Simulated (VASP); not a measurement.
# ZnSe (R3m) in VASP: notebook

ZnSe is run at these levels: PBEsol; tasks: single point.

Everything below comes from runs of VASP 6.6.1. Logs are shortened: lines on timing, memory, paths and dates and some standing lists are left out, and cuts for length are marked.

**1. The cell of the first run**

The structure is trigonal, space group R3m (No. 160). Conventional cell: a = 3.983 Å, b = 3.983 Å, c = 9.757 Å, α = 90.00°, β = 90.00°, γ = 120.00°. Zn (site symmetry 3m) has 4 Se at 2.43 to 2.46 Å within 3.2 Å. Within 3.2 Å of Se (site symmetry 3m) lie 4 Zn at 2.43 to 2.46 Å.

**2. Single point, PBEsol, non-collinear spin, zero start, spin-orbit coupling (atom 1 moved by [0.01, 0.01, 0.01] A)**

Input file INCAR:

```
SYSTEM = ZnSe
PREC = Accurate
ENCUT = 500
EDIFF = 1E-6
ISMEAR = 0
SIGMA = 0.01
LREAL = .FALSE.
LASPH = .TRUE.
NELM = 200
ALGO = Normal
ISIF = 2
LWAVE = .FALSE.
LCHARG = .FALSE.
LNONCOLLINEAR = .TRUE.
MAGMOM = 0 0 0 0 0 0
LORBIT = 11
LSORBIT = .TRUE.
GGA_COMPAT = .FALSE.
LORBMOM = .TRUE.
GGA = PS
NBANDS = 30
```

Input file KPOINTS:

```
Automatic mesh
0
G
  8 8 8
  0 0 0
```

Input file POSCAR:

```
ZnSe
1.0
    0.0000000000      2.8165910741      2.8165910741
    2.8165910741      0.0000000000      2.8165910741
    2.8165910741      2.8165910741      0.0000000000
Zn Se
1 1
Direct
    0.0017751956      0.0017751956      0.0017751956
    0.7500000000      0.7500000000      0.7500000000
```

Potentials or basis: VASP PAW PBE potentials, release 64 (Zn, Se).

Launch:

```sh
$ cat potpaw_PBE.64/Zn/POTCAR potpaw_PBE.64/Se/POTCAR > POTCAR
$ mpirun -np 1 vasp_ncl > vasp.out
```

OUTCAR:

```text
SYSTEM = ZnSe
   PREC = Accurate
   ENCUT = 500
   EDIFF = 1E-6
   ISMEAR = 0
   LREAL = .FALSE.
   LASPH = .TRUE.
   NELM = 200
   ISIF = 2
   LNONCOLLINEAR = .TRUE.
   LORBIT = 11
   LSORBIT = .TRUE.
   GGA = PS

 ion  position               nearest neighbor table
   1  0.002  0.002  0.002-   2 2.43   2 2.43   2 2.43   2 2.46
   2  0.750  0.750  0.750-   1 2.43   1 2.43   1 2.43   1 2.46

  LATTYP: Found a face centered cubic cell.
 ALAT       =     5.6331821482

  Lattice vectors:

 A1 = (   0.0000000000,   2.8165910741,   2.8165910741)
 A2 = (   2.8165910741,   0.0000000000,   2.8165910741)
 A3 = (   2.8165910741,   2.8165910741,   0.0000000000)

Analysis of symmetry for initial positions (statically):
=====================================================================
 Subroutine PRICEL returns:
 Original cell was already a primitive cell.

 Routine SETGRP: Setting up the symmetry group for a
 face centered cubic supercell.

 Subroutine GETGRP returns: Found  6 space group operations
 (whereof  6 operations were pure point group operations)
 out of a pool of 48 trial point group operations.

The static configuration has the point symmetry C_3v.

Analysis of symmetry for dynamics (positions and initial velocities):
=====================================================================
 Subroutine PRICEL returns:
 Original cell was already a primitive cell.

 Routine SETGRP: Setting up the symmetry group for a
 face centered cubic supercell.

 Subroutine GETGRP returns: Found  6 space group operations
 (whereof  6 operations were pure point group operations)
 out of a pool of 48 trial point group operations.

The dynamic configuration has the point symmetry C_3v.

Analysis of structural, dynamic, and magnetic symmetry:
=====================================================================
 Subroutine PRICEL returns:
 Original cell was already a primitive cell.

 Routine SETGRP: Setting up the symmetry group for a
 face centered cubic supercell.

 Subroutine GETGRP returns: Found  6 space group operations
 (whereof  6 operations were pure point group operations)
 out of a pool of 48 trial point group operations.

The overall configuration has the point symmetry C_3v.

 Subroutine INISYM returns: Found  6 space group operations
 (whereof  6 operations are pure point group operations),
 and found     1 'primitive' translations

----------------------------------------------------------------------------------------

                                     Primitive cell

  volume of cell :      44.6891

  direct lattice vectors                    reciprocal lattice vectors
     0.000000000  2.816591074  2.816591074    -0.177519557  0.177519557  0.177519557
     2.816591074  0.000000000  2.816591074     0.177519557 -0.177519557  0.177519557
     2.816591074  2.816591074  0.000000000     0.177519557  0.177519557 -0.177519557

  length of vectors
     3.983261297  3.983261297  3.983261297     0.307472892  0.307472892  0.307472892

  position of ions in fractional coordinates (direct lattice)
     0.001775196  0.001775196  0.001775196
     0.750000000  0.750000000  0.750000000

  ion indices of the primitive-cell ions
   primitive index   ion index
                 1           1
                 2           2

----------------------------------------------------------------------------------------

 KPOINTS: Automatic mesh

Automatic generation of k-mesh.
 Grid dimensions read from file:
 generate k-points for:    8    8    8

 Generating k-lattice:

  Cartesian coordinates                     Fractional coordinates (reciprocal lattice)
    -0.022189945  0.022189945  0.022189945     0.125000000  0.000000000  0.000000000
     0.022189945 -0.022189945  0.022189945     0.000000000  0.125000000  0.000000000
     0.022189945  0.022189945 -0.022189945     0.000000000  0.000000000  0.125000000

  Length of vectors
[... 91 lines left out ...]
   NGX = 15   NGY = 15   NGZ = 15

 number of electron      18.0000000 magnetization       0.0000000     -0.0000000     -0.0000000

 number of electron      18.0000000 magnetization       0.0000000     -0.0000000      0.0000000

 number of electron      18.0000000 magnetization      -0.0000000     -0.0000000     -0.0000000

 number of electron      18.0000000 magnetization       0.0000000      0.0000000      0.0000000

 Free energy of the ion-electron system (eV)
  ---------------------------------------------------
  ext. energy  EPLUGINS =         0.00000000
  ---------------------------------------------------
  free energy    TOTEN  =        -6.79491520 eV

  energy without entropy =       -6.79491520  energy(sigma->0) =       -6.79491520

 E-fermi :   1.8436     XC(G=0):  -9.6097

 val. band max:        1.7851015957   @ k =   0.0000   0.0000   0.0000
 cond. band min:       2.8904112098   @ k =   0.0000   0.0000   0.0000
 fundamental gap:      1.1053096141
 Fermi energy:         1.8436418880

 k-point     1 :       0.0000    0.0000    0.0000
  band No.  band energies     occupation
      1     -11.7578      1.00000
      2     -11.7578      1.00000
      3      -5.0976      1.00000
      4      -5.0976      1.00000
      5      -5.0837      1.00000
      6      -5.0837      1.00000
[... 781 lines left out ...]
     29      13.3069      0.00000
     30      13.3132      0.00000

 [... further k-points ...]
[... 5 lines left out ...]
  --------------------------------------------------------------------------------------
  -------------------------------------------------------------------------------------
  Total        0.0926564      0.0926564      0.0926564     -0.0570611     -0.0570611     -0.0570611
  in kB        3.3218837      3.3218837      3.3218837     -2.0457347     -2.0457347     -2.0457347
  external PRESSURE =       3.3218837 kB  Pullay stress =       0.0000000 kB

 VOLUME and BASIS-vectors are now :
 -----------------------------------------------------------------------------
  energy-cutoff  :      500.00
  volume of cell :       44.69
      direct lattice vectors                 reciprocal lattice vectors
     0.000000000  2.816591074  2.816591074    -0.177519557  0.177519557  0.177519557
     2.816591074  0.000000000  2.816591074     0.177519557 -0.177519557  0.177519557
     2.816591074  2.816591074  0.000000000     0.177519557  0.177519557 -0.177519557

 POSITION                                       TOTAL-FORCE (eV/Angst)
 -----------------------------------------------------------------------------------
      0.01000      0.01000      0.01000        -0.056218     -0.056218     -0.056218
      4.22489      4.22489      4.22489         0.056218      0.056218      0.056218
 -----------------------------------------------------------------------------------
    total drift:                               -0.000079     -0.000079     -0.000079

  FREE ENERGIE OF THE ION-ELECTRON SYSTEM (eV)
  ---------------------------------------------------
  free  energy   TOTEN  =        -6.7949151997 eV

  energy  without entropy=       -6.7949151997  energy(sigma->0) =       -6.79491520

 orbital moment (x)

 # of ion     p       d       tot
 ----------------------------------------
  1         0.000  -0.000  -0.000
  2         0.000   0.000   0.000
 ----------------------------------------
            0.000  -0.000  -0.000

 orbital moment (y)

 # of ion     p       d       tot
 ----------------------------------------
  1         0.000  -0.000  -0.000
  2        -0.000   0.000  -0.000
 ----------------------------------------
            0.000  -0.000  -0.000

 orbital moment (z)

 # of ion     p       d       tot
 ----------------------------------------
  1        -0.000   0.000  -0.000
  2        -0.000  -0.000  -0.000
 ----------------------------------------
           -0.000   0.000  -0.000

 Spin-Orbit-Coupling matrix elements

 Ion:    1  E_soc:     -0.0088031
 l=   1
     0.0000000    -0.0004965    -0.0004965
    -0.0004965     0.0000000    -0.0004965
    -0.0004965    -0.0004965     0.0000000
 l=   2
     0.0000000    -0.0001958     0.0000000    -0.0001958    -0.0007748
    -0.0001958     0.0000000    -0.0005811    -0.0001958    -0.0001937
     0.0000000    -0.0005811     0.0000000    -0.0005811     0.0000000
    -0.0001958    -0.0001958    -0.0005811     0.0000000    -0.0001937
    -0.0007748    -0.0001937     0.0000000    -0.0001937     0.0000000
 l=   3
     0.0000000     0.0000000     0.0000000     0.0000000     0.0000000     0.0000000     0.0000000
     0.0000000     0.0000000     0.0000000     0.0000000     0.0000000     0.0000000     0.0000000
     0.0000000     0.0000000     0.0000000     0.0000000     0.0000000     0.0000000     0.0000000
     0.0000000     0.0000000     0.0000000     0.0000000     0.0000000     0.0000000     0.0000000
     0.0000000     0.0000000     0.0000000     0.0000000     0.0000000     0.0000000     0.0000000
     0.0000000     0.0000000     0.0000000     0.0000000     0.0000000     0.0000000     0.0000000
     0.0000000     0.0000000     0.0000000     0.0000000     0.0000000     0.0000000     0.0000000

 Ion:    2  E_soc:     -0.0368885
 l=   1
     0.0000000    -0.0061396    -0.0061396
    -0.0061396     0.0000000    -0.0061396
    -0.0061396    -0.0061396     0.0000000
 l=   2
     0.0000000    -0.0000040     0.0000000    -0.0000040    -0.0000044
    -0.0000040     0.0000000    -0.0000033    -0.0000040    -0.0000011
     0.0000000    -0.0000033     0.0000000    -0.0000033     0.0000000
    -0.0000040    -0.0000040    -0.0000033     0.0000000    -0.0000011
    -0.0000044    -0.0000011     0.0000000    -0.0000011     0.0000000
 l=   3
     0.0000000     0.0000000     0.0000000     0.0000000     0.0000000     0.0000000     0.0000000
     0.0000000     0.0000000     0.0000000     0.0000000     0.0000000     0.0000000     0.0000000
     0.0000000     0.0000000     0.0000000     0.0000000     0.0000000     0.0000000     0.0000000
     0.0000000     0.0000000     0.0000000     0.0000000     0.0000000     0.0000000     0.0000000
     0.0000000     0.0000000     0.0000000     0.0000000     0.0000000     0.0000000     0.0000000
     0.0000000     0.0000000     0.0000000     0.0000000     0.0000000     0.0000000     0.0000000
     0.0000000     0.0000000     0.0000000     0.0000000     0.0000000     0.0000000     0.0000000

 total charge

# of ion       s       p       d       tot
------------------------------------------
    1        0.542   0.465   9.786  10.793
    2        1.437   2.421   0.032   3.891
--------------------------------------------------
tot          1.980   2.887   9.818  14.684

 magnetization (x)

# of ion       s       p       d       tot
------------------------------------------
    1        0.000   0.000   0.000   0.000
    2        0.000   0.000   0.000   0.000
--------------------------------------------------
tot          0.000   0.000   0.000   0.000

 magnetization (y)

# of ion       s       p       d       tot
------------------------------------------
    1       -0.000   0.000   0.000  -0.000
    2        0.000   0.000   0.000   0.000
--------------------------------------------------
tot         -0.000   0.000   0.000  -0.000

 magnetization (z)

# of ion       s       p       d       tot
------------------------------------------
    1        0.000   0.000   0.000   0.000
    2        0.000   0.000   0.000   0.000
--------------------------------------------------
tot          0.000   0.000   0.000   0.000
```

It took 5.4 min on 1 thread of Oxide Virtual Turin-like, shared host; peak memory 0.39 GiB.

What came out:

| Property | Result |
| --- | --- |
| Free energy | -6.7949 eV |
| Pressure | 0.3 GPa |
| Largest force | 0.097 eV/Å |
| Net moment | 0.00 μB per cell |
| Valence electrons inside the program's atomic spheres | Zn 10.79; Se 3.89 |

Forces in eV/Å, atoms in the order of the input:
```
Zn  -0.056 -0.056 -0.056
Se   0.056  0.056  0.056
```

Moments on the atoms (μB; x, y, z):
```
Zn  0.00 0.00 0.00
Se  0.00 0.00 0.00
```

Caveat: the cell differs from its parent crystal (atom 1 moved by [0.01, 0.01, 0.01] A); the PAW data sets were made with another functional, which shifts forces and pressure a little.

[end of part 1 of 2]
